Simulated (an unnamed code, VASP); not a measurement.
## AgBr: VASP beside the unnamed code

```xyz
2
Lattice="0.0000 2.9079 2.9079 2.9079 0.0000 2.9079 2.9079 2.9079 0.0000" Properties=species:S:1:pos:R:3 pbc="T T T"
Ag    0.0000    0.0000    0.0000
Br    2.9079    2.9079    2.9079
```

Alike in both runs: task single point; functional PBEsol; dispersion D4; k mesh 8 × 8 × 8; occupations fermi-dirac, width 0.05 eV; no spin polarisation.

|  | VASP | unnamed code |
| --- | --- | --- |
| version | VASP 6.6.1 | unnamed code |
| potentials or method | VASP PAW PBE potentials, release 64 (Ag, Br) | unnamed-code PAW |
| plane-wave cutoff (eV) | 500 | 420 |
| valence electrons in the cell | 18 | 26 |

The unnamed code gave:

- gap on the k mesh at the Fermi level (eV): 0.52
- least direct gap on the mesh (eV): 2.33
- pressure (GPa): -4.4

Q: What did VASP give for the same quantities?

A: gap on the k mesh at the Fermi level (eV): 0.52; least direct gap on the mesh (eV): 2.33; pressure (GPa): -4.5.

VASP's potentials were made for PBE, not for PBEsol. VASP's potentials hold 18 valence electrons a cell and the unnamed code's 26, so a difference there can come from the potentials and not from the codes.

Cost of the runs:

- unnamed code: 0.89 s of wall time on 2 threads of an AMD EPYC 7B13 (Zen 3), started by `dft run input.yaml --threads 2 --pin off --max-ram 5120MiB --backend cpu --events-out ev --progress --plain --runs-dir out`.

Each run was timed once on a shared host, so it is rough. A time includes anything else that the run computed. The unnamed code was a development build. These times show the scale of the cost.
